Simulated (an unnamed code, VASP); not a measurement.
# AlNi: VASP beside the unnamed code

```xyz
2
Lattice="1.9387 -1.9532 0.0000 1.9387 1.9532 0.0000 0.0000 0.0000 3.0994" Properties=species:S:1:pos:R:3 pbc="T T T"
Al    0.0000    0.0000    0.0000
Ni    1.9387    0.0000    1.5497
```

Alike in both runs: task single point; functional r2SCAN; k mesh 8 × 8 × 7; occupations gaussian, width 0.01 eV; no spin polarisation.

|  | VASP | unnamed code |
| --- | --- | --- |
| version | VASP 6.6.1 | unnamed code |
| potentials or method | VASP PAW PBE potentials, release 64 (Al, Ni_sv_GW) | scalar-relativistic, plane waves, PAW |
| plane-wave cutoff (eV) | 760 | 500 |
| valence electrons in the cell | 21 | 21 |

The unnamed code gave:

- gap on the k mesh at the Fermi level (eV): none
- pressure (GPa): 0.6
- traceless stress, the component that is largest in VASP (GPa): -2.41

What did VASP give for the same quantities?

gap on the k mesh at the Fermi level (eV): none; pressure (GPa): 0.0; traceless stress, the component that is largest in VASP (GPa): -2.41.

VASP's potentials were made for PBE, not for r2SCAN. A gap of «none» marks a metal or a gap that the smearing closes. The functional is the same, so the differences come from potentials, cutoffs and numerics.

How long it took:

- unnamed code: 5.3 s of wall time on 1 thread of an Arm Neoverse V1, started by `dft run input.yaml --threads 1 --pin off --max-ram 2560MiB --backend cpu --events-out ev --progress --plain --runs-dir out`.

Each run was timed once on a shared host, so it is rough. A run may also have computed things that aren't shown. The unnamed code was a development build. These times show the scale of the cost.
